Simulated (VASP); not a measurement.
Input of a VASP 6.6.1 run:

INCAR

```
SYSTEM = As2Pb3
PREC = Accurate
ENCUT = 400
EDIFF = 1E-6
ISMEAR = 1
SIGMA = 0.1
LREAL = .False.
LASPH = .True.
NELM = 120
ALGO = Normal
ISIF = 2
LWAVE = .False.
LCHARG = .False.
LDIPOL = .True.
IDIPOL = 3
DIPOL = 0.5 0.5 0.513
GGA = PE
IVDW = 12
NBANDS = 34
GGA_COMPAT = .False.
NELMDL = -8
```

The input KPOINTS:

```
Automatic mesh
0
Gamma
  12 12 1
  0 0 0
```

POSCAR

```
As2Pb3
1.0
    3.5708955074      0.0000000000      0.0000000000
   -1.7854477537      3.0924862237      0.0000000000
    0.0000000000      0.0000000000     24.0261921965
Pb As
3 2
Direct
    0.0000000000      0.0000000000      0.2913487057
    0.6666666667      0.3333333333      0.4013671189
    0.3333333333      0.6666666667      0.5175198830
    0.3333333333      0.6666666667      0.6479775488
    0.6666666667      0.3333333333      0.7060832450
```

Potentials or basis: VASP PAW PBE potentials, release 64 (Pb_d, As).

Command:

```bash
$ cat potpaw_PBE.64/Pb_d/POTCAR potpaw_PBE.64/As/POTCAR > POTCAR
$ mpirun -np 1 vasp_std > vasp.out
```

Estimate the band gap on the k mesh.

zero (bands 26 and 27 overlap by 2.54 eV).

Estimate the dispersion energy per atom.

-0.315 eV.

Estimate the largest force.

0.072 eV/Å.

Forces on the atoms (eV/Å):
```
Pb   0.000  0.000  0.004
Pb   0.000  0.000 -0.010
Pb   0.000  0.000  0.004
As   0.000  0.000 -0.070
As   0.000  0.000  0.072
```

Caveat: spin-orbit coupling is left out, which moves the levels of the heavy elements.

Timing: the PBE+D3(BJ) single point behind this (5 atoms in its input) took 4.3 min of wall time on one MPI rank of Intel Xeon (Emerald Rapids). The host was shared with other jobs.
